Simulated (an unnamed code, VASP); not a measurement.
# Tl: VASP beside the unnamed code

File INCAR:

```
SYSTEM = Tl
  PREC = Accurate
  ENCUT = 600
  EDIFF = 1E-7
  ISMEAR = 0
  SIGMA = 0.1
  LREAL = .False.
  LASPH = .True.
  NELM = 100
  ALGO = Normal
  ISIF = 3
  LWAVE = .False.
  LCHARG = .False.
  GGA = PS
  IBRION = 2
  NSW = 80
  EDIFFG = -0.05
```

The input KPOINTS:

```
regular mesh
0
Gamma
  8 8 8
  0 0 0
```

File POSCAR:

```
Tl
1.0
   -1.6125573276      1.6125573276      1.6125573276
    1.6125573276     -1.6125573276      1.6125573276
    1.6125573276      1.6125573276     -1.6125573276
Tl
1
Direct
    0.0000000000      0.0000000000      0.0000000000
```

Input for the unnamed code:

```yaml
crystal:
  lattice:
    - [-1.6125573276, 1.6125573276, 1.6125573276]
    - [1.6125573276, -1.6125573276, 1.6125573276]
    - [1.6125573276, 1.6125573276, -1.6125573276]
  atoms:
    - { symbol: Tl, position: [0.0, 0.0, 0.0] }
basis:
  ecutwfc: 420
kpoints:
  mp_grid: { grid: [8, 8, 8] }
hamiltonian:
  xc: pbesol
scf:
  occupations: { method: gaussian, width: 0.1 }
output:
  forces: true
  stress: true
  eigenvalues: true
relax:
  adjacent_minimum: "off"
  f_tol: 0.05
  max_steps: 60
  cell: { stress_tol: 0.5 }
```

Alike in both runs: task relaxation of cell and atoms; functional PBEsol; k mesh 8 × 8 × 8; occupations gaussian, width 0.1 eV; no spin polarisation.

|  | VASP | unnamed code |
| --- | --- | --- |
| version | VASP 6.6.1 | unnamed code |
| potentials or method | VASP PAW PBE potentials, release 64 (Tl_d), cutoff 600 eV | scalar-relativistic, plane waves, PAW |
| valence electrons in the cell | 13 | 13 |

The unnamed code gave:

| Quantity | Value |
| --- | --- |
| gap on the k mesh at the Fermi level, each at its own relaxed structure (eV) | none |
| relaxed volume (Å³/atom) | 28.69 |
| relaxed cell length with the largest relative difference (Å) | 3.340 |

Q: Estimate VASP's values.

A: gap on the k mesh at the Fermi level, each at its own relaxed structure (eV): none; relaxed volume (Å³/atom): 28.79; relaxed cell length with the largest relative difference (Å): 3.344.

VASP's potentials were made for PBE, not for PBEsol. A gap of «none» marks a metal or a gap that the smearing closes.

Spin-orbit coupling is off throughout. Noted on VASP's run: the volume moved by over 15 %.

How long it took:

|  | VASP | unnamed code |
| --- | --- | --- |
| wall time | not given | 8.7 s |
| run on | 1 core | 1 thread |
| processor | AMD EPYC 9R45 (Zen 5) | Intel Xeon Platinum 8259CL (Skylake/Cascade Lake) |
| launch command | `mpirun -np 1 vasp_std > vasp.out` | `dft run input.yaml --threads 1 --pin off --max-ram 2560MiB --backend cpu --events-out ev --progress --plain --runs-dir out` |

Each time is that of a single run on a host shared with other jobs, which can slow it. The unnamed code's time covers its whole relaxation, of 10 steps. The unnamed code was a development build.
